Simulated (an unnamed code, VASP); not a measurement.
## TiO2 in VASP and in the unnamed code

```
Ti O
1.0
    -1.89948    1.89948    4.85027
     1.89948   -1.89948    4.85027
     1.89948    1.89948   -4.85027
Ti O
2 4
Cartesian
  0.0000 0.0000 0.0000
  0.0000 1.8995 2.4251
  0.0000 0.0000 2.0027
  0.0000 1.8995 4.4278
  0.0000 1.8995 0.4224
  0.0000 0.0000 7.6978
```

Alike in both runs: functional PBE; k mesh 10 × 10 × 10; occupations gaussian, width 0.02 eV; no spin polarisation.

The unnamed code relaxed the structure, and its values are those at the end. VASP's run is a single point on that final structure, the one shown.

|  | VASP | unnamed code |
| --- | --- | --- |
| version | VASP 6.6.1 | unnamed code |
| potentials or method | VASP PAW PBE potentials, release 64 (Ti_sv, O) | scalar-relativistic, plane waves, PAW |
| plane-wave cutoff (eV) | 600 | 600 |
| valence electrons in the cell | 48 | 48 |

The unnamed code gave:

| Item | Value |
| --- | --- |
| gap on the k mesh at the Fermi level (eV) | 2.14 |
| least direct gap on the mesh (eV) | 2.43 |
| pressure (GPa) | 0.0 |
| rms of the force components (eV/Å) | 0.001 |

**Question.** Which values does VASP return?

**Answer.** gap on the k mesh at the Fermi level (eV): 2.11; least direct gap on the mesh (eV): 2.41; pressure (GPa): 0.4; rms of the force components (eV/Å): 0.008.

Cost of the runs:

|  | VASP | unnamed code |
| --- | --- | --- |
| wall time | not given | 68 s |
| run on | 1 core | 2 threads |
| processor | virtual AMD Turin | Intel Xeon at 2.7 GHz |
| launch command | `mpirun -np 1 vasp_std > vasp.out` | `dft run input.yaml --threads 2 --pin off --max-ram 5120MiB --backend cpu --events-out ev --progress --plain --runs-dir out` |

Each run was timed once on a shared host, so it is rough. The unnamed code's time covers its whole relaxation, of 6 steps. The unnamed code was a development build.
